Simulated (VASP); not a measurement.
**Cu: single point with PBEsol**

Cu:

```
CELL_PARAMETERS angstrom
-1.43419 1.43419 1.43419
1.43419 -1.43419 1.43419
1.43419 1.43419 -1.43419
ATOMIC_POSITIONS crystal
Cu 0.00000 0.00000 0.00000
```

This isn't the form of Cu at room conditions, which is fcc.

- Program: VASP 6.6.1
- Task: single point
- Functional: PBEsol
- Potentials or basis: VASP PAW PBE potentials, release 64 (Cu)
- Cutoff: 600 eV
- k mesh: 8 × 8 × 8
- Occupations: gaussian, width 0.1 eV
- Spin: no spin polarisation

The pressure is -4.9 GPa and the band gap on the k mesh is zero (an odd number of electrons rules out a gap without spin polarisation).

Levels at points of the mesh, in eV from the Fermi level:
```csv
k point,band 3,band 4,band 5,band 6,band 7,band 8,band 9,band 10
"(0.00, 0.00, 0.00)",-3.18,-3.18,-2.16,-2.16,25.00,25.00,25.00,28.35
"(0.50, 0.00, 0.00)",-2.20,-2.05,-1.43,-0.68,4.27,17.42,17.44,21.27
"(0.50, 0.50, 0.50)",-1.59,-1.59,-1.59,8.10,8.10,8.10,13.53,13.53
```

Run time: 5.4 s on 1 thread of Intel(R) Xeon(R) Processor (Emerald Rapids), on a shared host, peak memory 0.12 GiB.

Caveat: the k points lie up to 0.39 Å⁻¹ apart, too coarse for converged energies and pressures of a metal; the PAW data sets were made with another functional, which shifts forces and pressure a little.
